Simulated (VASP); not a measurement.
# HfB5C2 (Pmmm) in VASP: single point with PBE

Aim: the single point of HfB5C2 with PBE.

Program: VASP 6.6.1. These are calculated values, not measurements. Logs are shortened: lines on timing, memory, paths and dates and some standing lists are left out, and cuts for length are marked.

### 1 The cell of the first run

The structure is orthorhombic, space group Pmmm (No. 47). The conventional cell has a = 3.547 Å, b = 3.937 Å, c = 5.844 Å, α = 90.00°, β = 90.00°, γ = 90.00°. Within 3.6 Å of Hf (site symmetry mmm) lie 20 B at 2.65 to 3.51 Å and 2 Hf at 3.55 Å and 8 C at 3.59 Å. B (site symmetry mm2) has 3 B at 1.62 to 1.75 Å and 2 C at 1.68 Å within 2.2 Å. B (site symmetry mmm) has 2 B at 1.62 Å within 2.2 Å. Within 2.1 Å of B (site symmetry m2m) lie 3 B at 1.58 to 1.75 Å and 2 C at 1.59 Å. C (site symmetry 2mm) has 1 C at 1.42 Å and 4 B at 1.59 to 1.68 Å within 1.9 Å.

### 2 Single point, PBE

Contents of INCAR:

```
SYSTEM = HfB5C2
PREC = Accurate
ENCUT = 600
EDIFF = 1E-6
ISMEAR = 0
SIGMA = 0.2
LREAL = .False.
LASPH = .True.
NELM = 120
ALGO = Normal
ISIF = 2
LWAVE = .False.
LCHARG = .True.
GGA = PE
LELF = .True.
LVHAR = .True.
NBANDS = 26
GGA_COMPAT = .False.
```

Contents of KPOINTS:

```
Automatic mesh
0
Gamma
  4 4 3
  0 0 0
```

Contents of POSCAR:

```
HfB5C2
1.0
    3.5474891302      0.0000000000      0.0000000000
    0.0000000000      3.9369996443      0.0000000000
    0.0000000000      0.0000000000      5.8438723283
Hf B C
1 5 2
Direct
    0.0000000000      0.0000000000      0.0000000000
    0.5000000000      0.5000000000      0.7226450738
    0.5000000000      0.5000000000      0.0000000000
    0.5000000000      0.5000000000      0.2773549262
    0.5000000000      0.2011487656      0.5000000000
    0.5000000000      0.7988512344      0.5000000000
    0.8001577602      0.5000000000      0.5000000000
    0.1998422398      0.5000000000      0.5000000000
```

Potentials or basis: VASP PAW PBE potentials, release 64 (Hf_pv, B, C).

Launch:

```
> cat potpaw_PBE.64/Hf_pv/POTCAR potpaw_PBE.64/B/POTCAR potpaw_PBE.64/C/POTCAR > POTCAR
> mpirun -np 1 vasp_std > vasp.out
```

OUTCAR:

```text
SYSTEM = HfB5C2
   PREC = Accurate
   ENCUT = 600
   EDIFF = 1E-6
   ISMEAR = 0
   LREAL = .False.
   LASPH = .True.
   NELM = 120
   ISIF = 2
   GGA = PE

 ion  position               nearest neighbor table
   1  0.000  0.000  0.000-   3 2.65   3 2.65   3 2.65   3 2.65
   2  0.500  0.500  0.723-   3 1.62   7 1.68   8 1.68   5 1.75   6 1.75
   3  0.500  0.500  0.000-   2 1.62   4 1.62   1 2.65   1 2.65   1 2.65   1 2.65
   4  0.500  0.500  0.277-   3 1.62   7 1.68   8 1.68   5 1.75   6 1.75
   5  0.500  0.201  0.500-   6 1.58   7 1.59   8 1.59   4 1.75   2 1.75
   6  0.500  0.799  0.500-   5 1.58   7 1.59   8 1.59   4 1.75   2 1.75
   7  0.800  0.500  0.500-   8 1.42   6 1.59   5 1.59   4 1.68   2 1.68
   8  0.200  0.500  0.500-   7 1.42   6 1.59   5 1.59   4 1.68   2 1.68

  LATTYP: Found a simple orthorhombic cell.
 ALAT       =     3.5474891302
 B/A-ratio  =     1.1097989310
 C/A-ratio  =     1.6473263522

  Lattice vectors:

 A1 = (   3.5474891302,   0.0000000000,   0.0000000000)
 A2 = (   0.0000000000,   3.9369996443,   0.0000000000)
 A3 = (   0.0000000000,   0.0000000000,   5.8438723283)

Analysis of symmetry for initial positions (statically):
=====================================================================
 Subroutine PRICEL returns:
 Original cell was already a primitive cell.

 Routine SETGRP: Setting up the symmetry group for a
 simple orthorhombic supercell.

 Subroutine GETGRP returns: Found  8 space group operations
 (whereof  8 operations were pure point group operations)
 out of a pool of  8 trial point group operations.

The static configuration has the point symmetry D_2h.

Analysis of symmetry for dynamics (positions and initial velocities):
=====================================================================
 Subroutine PRICEL returns:
 Original cell was already a primitive cell.

 Routine SETGRP: Setting up the symmetry group for a
 simple orthorhombic supercell.

 Subroutine GETGRP returns: Found  8 space group operations
 (whereof  8 operations were pure point group operations)
 out of a pool of  8 trial point group operations.

The dynamic configuration has the point symmetry D_2h.

 Subroutine INISYM returns: Found  8 space group operations
 (whereof  8 operations are pure point group operations),
 and found     1 'primitive' translations

----------------------------------------------------------------------------------------

                                     Primitive cell

  volume of cell :      81.6182

  direct lattice vectors                    reciprocal lattice vectors
     3.547489130  0.000000000  0.000000000     0.281889518  0.000000000  0.000000000
     0.000000000  3.936999644  0.000000000     0.000000000  0.254000531  0.000000000
     0.000000000  0.000000000  5.843872328     0.000000000  0.000000000  0.171119413

  length of vectors
     3.547489130  3.936999644  5.843872328     0.281889518  0.254000531  0.171119413

  position of ions in fractional coordinates (direct lattice)
     0.000000000  0.000000000  0.000000000
     0.500000000  0.500000000  0.722645074
     0.500000000  0.500000000  0.000000000
     0.500000000  0.500000000  0.277354926
     0.500000000  0.201148766  0.500000000
     0.500000000  0.798851234  0.500000000
     0.800157760  0.500000000  0.500000000
     0.199842240  0.500000000  0.500000000

  ion indices of the primitive-cell ions
   primitive index   ion index
                 1           1
                 2           2
                 3           3
                 4           4
                 5           5
                 6           6
                 7           7
                 8           8

----------------------------------------------------------------------------------------

 KPOINTS: Automatic mesh

Automatic generation of k-mesh.
 Grid dimensions read from file:
 generate k-points for:    4    4    3

 Generating k-lattice:

  Cartesian coordinates                     Fractional coordinates (reciprocal lattice)
     0.070472379  0.000000000  0.000000000     0.250000000  0.000000000  0.000000000
     0.000000000  0.063500133  0.000000000     0.000000000  0.250000000  0.000000000
     0.000000000  0.000000000  0.057039804     0.000000000  0.000000000  0.333333333

  Length of vectors
     0.070472379  0.063500133  0.057039804

  Shift w.r.t. Gamma in fractional coordinates (k-lattice)
     0.000000000  0.000000000  0.000000000

 Subroutine IBZKPT returns following result:
 ===========================================

 Found     18 irreducible k-points:

 Following reciprocal coordinates:
            Coordinates               Weight
  0.000000  0.000000  0.000000      1.000000
  0.250000  0.000000  0.000000      2.000000
  0.500000  0.000000  0.000000      1.000000
  0.000000  0.250000  0.000000      2.000000
  0.250000  0.250000  0.000000      4.000000
  0.500000  0.250000  0.000000      2.000000
[... 10 lines left out ...]
  0.250000  0.500000  0.333333      4.000000
  0.500000  0.500000  0.333333      2.000000
   k-points           NKPTS =     18   k-points in BZ     NKDIM =     18   number of bands    NBANDS=     26
   number of dos      NEDOS =    301   number of ions     NIONS =      8
   total plane-waves  NPLWV =  43008
   dimension x,y,z NGX =    28 NGY =   32 NGZ =   48
   dimension x,y,z NGXF=    56 NGYF=   64 NGZF=   96
   ions per type =               1   5   2
   NGX,Y,Z   is equivalent  to a cutoff of  13.12, 13.51, 13.65 a.u.
   NGXF,Y,Z  is equivalent  to a cutoff of  26.24, 27.02, 27.31 a.u.
 SYSTEM =  HfB5C2
   PREC   = accura    normal or accurate (medium, high low for compatibility)
   ISTART =      0    job   : 0-new  1-cont  2-samecut
   ICHARG =      2    charge: 1-file 2-atom 10-const
   ISPIN  =      1    spin polarized calculation?
   LNONCOLLINEAR =      F non collinear calculations
   LSORBIT =      F    spin-orbit coupling
   LASPH  =      T    aspherical Exc in radial PAW
   ENCUT  =  600.0 eV  44.10 Ry    6.64 a.u.   7.09  7.86 11.67*2*pi/ulx,y,z
   NELM   =    120;   NELMIN=  2; NELMDL= -5     # of ELM steps
   EDIFF  = 0.1E-05   stopping-criterion for ELM
   LREAL  =      F    real-space projection
   EDIFFG = 0.1E-04   stopping-criterion for IOM
   NSW    =      0    number of steps for IOM
   IBRION =     -1    ionic relax: 0-MD 1-quasi-New 2-CG
   NFREE  =      0    steps in history (QN), initial steepest desc. (CG)
   ISIF   =      2    stress and relaxation
   ISYM   =      2    0-nonsym 1-usesym 2-fastsym
   POTIM  = 0.5000    time-step for ionic-motion
   TEBEG  =    0.0;   TEEND  =   0.0 temperature during run
   PSTRESS=    0.0 pullay stress
   NELECT =      33.0000    total number of electrons
   NUPDOWN=      -1.0000    fix difference up-down
   EMIN   =  10.00;   EMAX   =-10.00  energy-range for DOS
   EFERMI =   0.00;   METHOD = LEGACY
   ISMEAR =     0;   SIGMA  =   0.20  broadening in eV -4-tet -1-fermi 0-gaus
   EFERMI_NEDOS =   21; number of points for ismear=-14 and -15
   IALGO  =     38    algorithm
   IMIX   =      4    mixing-type and parameters
     AMIX     =   0.40;   BMIX     =  1.00
     AMIX_MAG =   1.60;   BMIX_MAG =  1.00
  volume/ion in A,a.u.               =      10.20        68.85
  Fermi-wavevector in a.u.,A,eV,Ry     =   1.210553  2.287613 19.938497  1.465438
  Thomas-Fermi vector in A             =   2.346096
   LORBIT       =      0    0 simple, 1 ext, 2 COOP (PROOUT), +10 PAW based schemes
   GGA     = PE    functional components
   LHFCALC =     F    Hartree Fock is set to
   AEXX    =    0.0000 exact exchange contribution
   IVDW    =     0    specifies the selected vdW correction
   LEPSILON=     F    determine dielectric tensor
   LRPA    =     F    only Hartree local field effects (RPA)
 non-spin polarized calculation
 Gauss-broadening in eV      SIGMA  =   0.20
  energy-cutoff  :      600.00
  volume of cell :       81.62
 maximum number of plane-waves:      2768
   NGX = 15   NGY = 15   NGZ = 23

 number of electron      33.0000002 magnetization

 Free energy of the ion-electron system (eV)
  ---------------------------------------------------
  ext. energy  EPLUGINS =         0.00000000
  ---------------------------------------------------
  free energy    TOTEN  =       -58.70903525 eV

  energy without entropy =      -58.65130277  energy(sigma->0) =      -58.68016901

 E-fermi :   5.9452     XC(G=0): -10.8753

 val. band max:        5.9252624355   @ k =   0.0000   0.2500   0.3333
 cond. band min:       5.9942645684   @ k =   0.0000   0.0000   0.0000
 fundamental gap:      0.0690021329
 Fermi energy:         5.9451820961

 k-point     1 :       0.0000    0.0000    0.0000
  band No.  band energies     occupation
      1     -26.6893      2.00000
      2     -26.2672      2.00000
      3     -26.2432      2.00000
      4     -13.9809      2.00000
      5      -6.0057      2.00000
      6      -5.6476      2.00000
[... 18 lines left out ...]
     25       9.8853      0.00000
     26      10.0030      0.00000

 k-point     2 :       0.2500    0.0000    0.0000
  band No.  band energies     occupation
      1     -26.6832      2.00000
      2     -26.3094      2.00000
      3     -26.2595      2.00000
      4     -13.5655      2.00000
      5      -8.5581      2.00000
      6      -5.1912      2.00000
[... 18 lines left out ...]
     25      11.5921      0.00000
     26      11.8048      0.00000

 k-point     3 :       0.5000    0.0000    0.0000
  band No.  band energies     occupation
      1     -26.6771      2.00000
      2     -26.3747      2.00000
      3     -26.2519      2.00000
      4     -12.9130      2.00000
      5     -10.1671      2.00000
      6      -4.4832      2.00000
[... 398 lines left out ...]
 k-point    17 :       0.2500    0.5000    0.3333
  band No.  band energies     occupation
      1     -26.6796      2.00000
      2     -26.3040      2.00000
      3     -26.3038      2.00000
      4     -13.4063      2.00000
      5      -8.3754      2.00000
      6      -5.4823      2.00000
[... 18 lines left out ...]
     25      11.3999      0.00000
     26      11.5170      0.00000

 k-point    18 :       0.5000    0.5000    0.3333
  band No.  band energies     occupation
      1     -26.6737      2.00000
      2     -26.3688      2.00000
      3     -26.2953      2.00000
      4     -12.7830      2.00000
      5      -9.9450      2.00000
      6      -4.6874      2.00000
[... 18 lines left out ...]
     25      11.3815      0.00000
     26      11.9547      0.00000

------------------------ aborting loop because EDIFF is reached ----------------------------------------

  FORCE on cell =-STRESS in cart. coord.  units (eV):
  Direction    XX          YY          ZZ          XY          YZ          ZX
  --------------------------------------------------------------------------------------
  -------------------------------------------------------------------------------------
  Total       -0.1892213     -0.1451665      0.3023423     -0.0000000      0.0000000      0.0000000
  in kB       -3.7144408     -2.8496385      5.9350210     -0.0000000      0.0000000      0.0000000
  external PRESSURE =      -0.2096861 kB  Pullay stress =       0.0000000 kB

 VOLUME and BASIS-vectors are now :
 -----------------------------------------------------------------------------
  energy-cutoff  :      600.00
  volume of cell :       81.62
      direct lattice vectors                 reciprocal lattice vectors
     3.547489130  0.000000000  0.000000000     0.281889518  0.000000000  0.000000000
     0.000000000  3.936999644  0.000000000     0.000000000  0.254000531  0.000000000
     0.000000000  0.000000000  5.843872328     0.000000000  0.000000000  0.171119413

 POSITION                                       TOTAL-FORCE (eV/Angst)
 -----------------------------------------------------------------------------------
      0.00000      0.00000      0.00000         0.000000      0.000000      0.000000
      1.77374      1.96850      4.22305         0.000000      0.000000      0.025159
      1.77374      1.96850      0.00000         0.000000      0.000000      0.000000
      1.77374      1.96850      1.62083         0.000000      0.000000     -0.025159
      1.77374      0.79192      2.92194         0.000000     -0.064051      0.000000
      1.77374      3.14508      2.92194         0.000000      0.064051      0.000000
      2.83855      1.96850      2.92194         0.036710      0.000000      0.000000
      0.70894      1.96850      2.92194        -0.036710     -0.000000      0.000000
 -----------------------------------------------------------------------------------
    total drift:                               -0.000000      0.000000     -0.000000

  FREE ENERGIE OF THE ION-ELECTRON SYSTEM (eV)
  ---------------------------------------------------
  free  energy   TOTEN  =       -58.7090352528 eV

  energy  without entropy=      -58.6513027701  energy(sigma->0) =      -58.68016901
```

It took 51 s on 1 thread of Intel Xeon 8481C, shared host; peak memory 0.22 GiB.

What came out:

| Item | Value |
| --- | --- |
| Free energy | -58.7090 eV |
| Pressure | 0.0 GPa |
| Largest force | 0.064 eV/Å |
| Band gap on the k mesh | zero (an odd number of electrons rules out a gap without spin polarisation) |

Forces in eV/Å, atoms in the order of the input:
```
Hf   0.000  0.000  0.000
B    0.000  0.000  0.025
B    0.000  0.000  0.000
B    0.000  0.000 -0.025
B    0.000 -0.064  0.000
B    0.000  0.064  0.000
C    0.037  0.000  0.000
C   -0.037  0.000  0.000
```

Stress tensor (GPa, compression positive):
```
-0.37  0.00  0.00
 0.00 -0.28  0.00
 0.00  0.00  0.59
```

Levels at points of the mesh, in eV from the Fermi level:
```tsv
k point	band 12	band 13	band 14	band 15	band 16	band 17	band 18	band 19	band 20	band 21
(0.00, 0.00, 0.00)	-3.66	-3.35	-2.84	-1.33	-1.32	-0.13	0.05	0.07	1.63	1.74
(0.50, 0.00, 0.00)	-5.90	-4.74	-4.39	-2.94	-2.63	-0.45	0.25	0.96	2.27	3.29
(0.00, 0.50, 0.00)	-5.07	-4.57	-4.32	-3.43	-2.01	0.35	1.32	1.41	1.58	2.50
(0.50, 0.50, 0.00)	-5.20	-4.41	-3.59	-2.54	-2.34	0.45	0.62	1.22	2.19	2.33
```

Caveat: the k points lie up to 0.44 Å⁻¹ apart, too coarse for converged energies and pressures of a metal; spin-orbit coupling is left out, which moves the levels of the heavy elements; an odd number of electrons without spin polarisation forces a metal; a magnetic or distorted state may lie lower.

The gap in the log of VASP goes by the Fermi energy; the results here count the filled bands.